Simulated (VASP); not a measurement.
# Fe in VASP: a series of runs, part 2 of 2

VASP 6.6.1.

### 4 Single point, RPBE, collinear spin, ferromagnetic start (12.84 Å³/atom)

This run uses another cell than the first one, of 12.84 Å³/atom.

File INCAR:

```
SYSTEM = Fe
ALGO = Normal ; EDIFF = 1E-6
ENCUT = 520 ; GGA = RP
ISIF = 2 ; ISMEAR = -1
ISPIN = 2 ; LASPH = .True.
LCHARG = .False. ; LMAXMIX = 4
LORBIT = 11 ; LREAL = .False.
LWAVE = .False. ; MAGMOM = 2.635 2.635
NBANDS = 19 ; NELM = 150
PREC = Accurate ; SIGMA = 0.05
```

File KPOINTS:

```
k-points
0
Gamma
  17 17 8
  0 0 0
```

File POSCAR:

```
Fe
1.0
   -1.6493257877      1.6494805255      1.2587177802
    1.6494805255     -1.6493257877      1.2587177802
    3.0927607427      3.0927607427     -1.2584343776
Fe
2
Direct
    0.0000173639      0.9999826361      1.0000000000
    0.7499826361      0.2500173639      0.5000000000
```

Potentials or basis: VASP PAW PBE potentials, release 64 (Fe).

On the command line:

```console
cat potpaw_PBE.64/Fe/POTCAR > POTCAR
mpirun -np 1 vasp_std > vasp.out
```

OUTCAR:

```text
SYSTEM = Fe
   EDIFF = 1E-6
   ENCUT = 520
   GGA = RP
   ISIF = 2
   ISMEAR = -1
   ISPIN = 2
   LASPH = .True.
   LORBIT = 11
   LREAL = .False.
   NELM = 150
   PREC = Accurate

 ion  position               nearest neighbor table
   1  0.000  1.000  0.000-   2 2.56   2 2.56   2 2.56   2 2.56   2 3.12   2 3.12   2 3.12   2 3.12

   2  0.750  0.250  0.500-   1 2.56   1 2.56   1 2.56   1 2.56   1 3.12   1 3.12   1 3.12   1 3.12

  LATTYP: Found a base centered monoclinic cell.
 ALAT       =     2.5174355699
 B/A-ratio  =     1.8531622749
 C/A-ratio  =     1.8078965267
 COS(beta)  =    -0.2764186918

  Lattice vectors:

 A1 = (  -1.6493257877,   1.6494805255,   1.2587177802)
 A2 = (   1.6494805255,  -1.6493257877,   1.2587177802)
 A3 = (   3.0927607427,   3.0927607427,  -1.2584343776)

Analysis of symmetry for initial positions (statically):
=====================================================================
 Subroutine PRICEL returns:
 Original cell was already a primitive cell.

 Routine SETGRP: Setting up the symmetry group for a
 base centered monoclinic supercell.

 Subroutine GETGRP returns: Found  4 space group operations
 (whereof  2 operations were pure point group operations)
 out of a pool of  4 trial point group operations.

The static configuration has the point symmetry C_2 .
 The point group associated with its full space group is C_2h.

Analysis of symmetry for dynamics (positions and initial velocities):
=====================================================================
 Subroutine PRICEL returns:
 Original cell was already a primitive cell.

 Routine SETGRP: Setting up the symmetry group for a
 base centered monoclinic supercell.

 Subroutine GETGRP returns: Found  4 space group operations
 (whereof  2 operations were pure point group operations)
 out of a pool of  4 trial point group operations.

The dynamic configuration has the point symmetry C_2 .
 The point group associated with its full space group is C_2h.

Analysis of structural, dynamic, and magnetic symmetry:
=====================================================================
 Subroutine PRICEL returns:
 Original cell was already a primitive cell.

 Routine SETGRP: Setting up the symmetry group for a
 base centered monoclinic supercell.

 Subroutine GETGRP returns: Found  4 space group operations
 (whereof  2 operations were pure point group operations)
 out of a pool of  4 trial point group operations.

The overall configuration has the point symmetry C_2 .
 The point group associated with its full space group is C_2h.

 Subroutine INISYM returns: Found  4 space group operations
 (whereof  2 operations are pure point group operations),
 and found     1 'primitive' translations

----------------------------------------------------------------------------------------

                                     Primitive cell

  volume of cell :      25.6846

  direct lattice vectors                    reciprocal lattice vectors
    -1.649325788  1.649480526  1.258717780    -0.070756271  0.232383685  0.397219697
     1.649480526 -1.649325788  1.258717780     0.232383685 -0.070756271  0.397219697
     3.092760743  3.092760743 -1.258434378     0.161663813  0.161663813 -0.000019874

  length of vectors
     2.650553151  2.650553151  4.551263023     0.465609401  0.465609401  0.228627158

  position of ions in fractional coordinates (direct lattice)
[... 67 lines left out ...]
   NGX,Y,Z   is equivalent  to a cutoff of  12.54, 12.54, 13.15 a.u.
   NGXF,Y,Z  is equivalent  to a cutoff of  25.09, 25.09, 26.30 a.u.
 SYSTEM =  Fe
   PREC   = accura    normal or accurate (medium, high low for compatibility)
   ISTART =      0    job   : 0-new  1-cont  2-samecut
   ICHARG =      2    charge: 1-file 2-atom 10-const
   ISPIN  =      2    spin polarized calculation?
   LNONCOLLINEAR =      F non collinear calculations
   LSORBIT =      F    spin-orbit coupling
   LASPH  =      T    aspherical Exc in radial PAW
   ENCUT  =  520.0 eV  38.22 Ry    6.18 a.u.   4.93  4.93  8.46*2*pi/ulx,y,z
   NELM   =    150;   NELMIN=  2; NELMDL= -5     # of ELM steps
   EDIFF  = 0.1E-05   stopping-criterion for ELM
   LREAL  =      F    real-space projection
   EDIFFG = 0.1E-04   stopping-criterion for IOM
   NSW    =      0    number of steps for IOM
   IBRION =     -1    ionic relax: 0-MD 1-quasi-New 2-CG
   NFREE  =      0    steps in history (QN), initial steepest desc. (CG)
   ISIF   =      2    stress and relaxation
   ISYM   =      2    0-nonsym 1-usesym 2-fastsym
   POTIM  = 0.5000    time-step for ionic-motion
   TEBEG  =    0.0;   TEEND  =   0.0 temperature during run
   PSTRESS=    0.0 pullay stress
   NELECT =      16.0000    total number of electrons
   NUPDOWN=      -1.0000    fix difference up-down
   EMIN   =  10.00;   EMAX   =-10.00  energy-range for DOS
   EFERMI =   0.00;   METHOD = LEGACY
   ISMEAR =    -1;   SIGMA  =   0.05  broadening in eV -4-tet -1-fermi 0-gaus
   EFERMI_NEDOS =   21; number of points for ismear=-14 and -15
   IALGO  =     38    algorithm
   IMIX   =      4    mixing-type and parameters
     AMIX     =   0.40;   BMIX     =  1.00
     AMIX_MAG =   1.60;   BMIX_MAG =  1.00
  volume/ion in A,a.u.               =      12.84        86.66
  Fermi-wavevector in a.u.,A,eV,Ry     =   1.398162  2.642142 26.597429  1.954856
  Thomas-Fermi vector in A             =   2.521347
   LORBIT       =     11    0 simple, 1 ext, 2 COOP (PROOUT), +10 PAW based schemes
   GGA     = RP    functional components
   LHFCALC =     F    Hartree Fock is set to
   AEXX    =    0.0000 exact exchange contribution
   IVDW    =     0    specifies the selected vdW correction
   LEPSILON=     F    determine dielectric tensor
   LRPA    =     F    only Hartree local field effects (RPA)
 spin polarized calculation
  energy-cutoff  :      520.00
  volume of cell :       25.68
 maximum number of plane-waves:       712
   NGX =  9   NGY =  9   NGZ = 17

 number of electron      15.9999992 magnetization       5.2503700

 Free energy of the ion-electron system (eV)
  ---------------------------------------------------
  ext. energy  EPLUGINS =         0.00000000
  ---------------------------------------------------
  free energy    TOTEN  =       -15.32375557 eV

  energy without entropy =      -15.31263698  energy(sigma->0) =      -15.31819627

 E-fermi :   5.0094     XC(G=0): -12.3222

 val. band max:        5.0065331857   @ k =  -0.1765   0.0588   0.5000
 cond. band min:       5.0115659388   @ k =   0.2941   0.2353   0.3750
 fundamental gap:      0.0050327532
 Fermi energy:         5.0094059207

 spin component 1

 k-point     1 :       0.0000    0.0000    0.0000
  band No.  band energies     occupation
      1      -2.9326      1.00000
      2       0.4663      1.00000
      3       2.2493      1.00000
      4       2.3742      1.00000
      5       2.8976      1.00000
      6       2.9493      1.00000
[... 517 lines left out ...]
     18      28.9766      0.00000
     19      29.3109      0.00000

 [... further k-points ...]

 spin component 2

 k-point     1 :       0.0000    0.0000    0.0000
  band No.  band energies     occupation
      1      -2.7960      1.00000
      2       1.8087      1.00000
      3       4.4341      0.99999
      4       4.6952      0.99814
      5       4.7589      0.99338
      6       5.5298      0.00003
[... 517 lines left out ...]
     18      29.1585      0.00000
     19      29.5677      0.00000

 [... further k-points ...]
[... 5 lines left out ...]
  --------------------------------------------------------------------------------------
  -------------------------------------------------------------------------------------
  Total       -0.8390318     -0.8390318     -0.8409250      0.0009803     -0.0001640     -0.0001653
  in kB      -52.3379405    -52.3379405    -52.4560402      0.0611515     -0.0102330     -0.0103083
  external PRESSURE =     -52.3773070 kB  Pullay stress =       0.0000000 kB

 VOLUME and BASIS-vectors are now :
 -----------------------------------------------------------------------------
  energy-cutoff  :      520.00
  volume of cell :       25.68
      direct lattice vectors                 reciprocal lattice vectors
    -1.649325788  1.649480526  1.258717780    -0.070756271  0.232383685  0.397219697
     1.649480526 -1.649325788  1.258717780     0.232383685 -0.070756271  0.397219697
     3.092760743  3.092760743 -1.258434378     0.161663813  0.161663813 -0.000019874

 POSITION                                       TOTAL-FORCE (eV/Angst)
 -----------------------------------------------------------------------------------
      1.64942     -1.64927      1.25872         0.000144     -0.000144     -0.000000
      0.72181      2.37110      0.62950        -0.000144      0.000144      0.000000
 -----------------------------------------------------------------------------------
    total drift:                                0.000000      0.000000     -0.000000

  FREE ENERGIE OF THE ION-ELECTRON SYSTEM (eV)
  ---------------------------------------------------
  free  energy   TOTEN  =       -15.3237555701 eV

  energy  without entropy=      -15.3126369756  energy(sigma->0) =      -15.31819627

 total charge

# of ion       s       p       d       tot
------------------------------------------
    1        0.447   0.449   6.152   7.048
    2        0.447   0.449   6.152   7.048
--------------------------------------------------
tot          0.893   0.898  12.304  14.095

 magnetization (x)

# of ion       s       p       d       tot
------------------------------------------
    1       -0.016  -0.059   2.720   2.645
    2       -0.016  -0.059   2.720   2.645
--------------------------------------------------
tot         -0.031  -0.118   5.439   5.290
```

Run time: 12 min. Hardware: 1 thread of Intel Xeon 8259CL, shared host; peak memory 0.49 GiB.

Results:

```
Free energy                                           : -15.3238 eV
Pressure                                              : -5.2 GPa
Net moment                                            : 5.25 μB per cell
Site moments                                          : Fe +2.65 μB
Valence electrons inside the program's atomic spheres : Fe 7.05
```

Caveat: the cell stands under tension; the PAW data sets were made with another functional, which shifts forces and pressure a little.

### 5 Overview

```csv
cell,gap on the mesh (eV),pressure (GPa),moment (μB)
"a = 2.616, b = 2.616, c = 4.492 Å, angles 97.5, 97.5, 123.3°, 2 atoms",none,0.2,5.17
"a = 2.684, b = 2.684, c = 4.609 Å, angles 97.5, 97.5, 123.3°, 2 atoms",none,-9.6,5.32
"a = 2.651, b = 2.651, c = 4.551 Å, angles 97.5, 97.5, 123.3°, 2 atoms",none,-5.2,5.25
```

Alike in all rows: task single point; level RPBE; potentials or basis VASP PAW PBE potentials, release 64 (Fe); spin collinear, ferromagnetic start; k mesh 17 × 17 × 8; cutoff (eV) 520; smearing fermi-dirac 0.05 eV.

Caveats: the PAW data sets were made with another functional, which shifts forces and pressure a little; the cell stands under tension (at least some runs).

Absolute energies hang on the potentials; compare differences alone.
